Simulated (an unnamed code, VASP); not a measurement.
**One calculation of SrCd, two programs**

```
Sr Cd
1.0
     4.05568    0.00000    0.00000
     0.00000    4.05568    0.00000
     0.00000    0.00000    4.05568
Sr Cd
1 1
Direct
  0.50000 0.50000 0.50000
  0.00000 0.00000 0.00000
```

Change from the starting cell: volume scaled by 1.04.

Alike in both runs: task single point; functional LDA; k mesh 10 × 10 × 10; occupations fermi-dirac, width 0.08 eV; no spin polarisation.

|  | VASP | unnamed code |
| --- | --- | --- |
| version | VASP 6.6.1 | unnamed code |
| potentials or method | VASP PAW LDA potentials, release 64 (Sr_sv, Cd), cutoff 520 eV | all-electron LAPW, scalar-relativistic |

VASP gave:

- pressure (GPa): -2.8

Task: Which values does the unnamed code return?

Result: Pressure (GPa): -2.9.

LDA's correlation is that of Perdew and Zunger in VASP and of Perdew and Wang (1992) in the unnamed code. The unnamed code ran all-electron here, and VASP with PAW potentials.

How long it took:

|  | VASP | unnamed code |
| --- | --- | --- |
| wall time | not given | 27 s |
| run on | 1 core | 1 thread |
| processor | virtual AMD Turin | Arm Neoverse N1 |
| launch command | `mpirun -np 1 vasp_std > vasp.out` | `dft run input.yaml --threads 1 --pin off --max-ram 3072MiB --backend cpu --events-out ev --progress --plain --runs-dir out` |

Each time is that of a single run on a host shared with other jobs, which can slow it. A run may also have computed things that aren't shown. The unnamed code was a development build. These times show the scale of the cost.
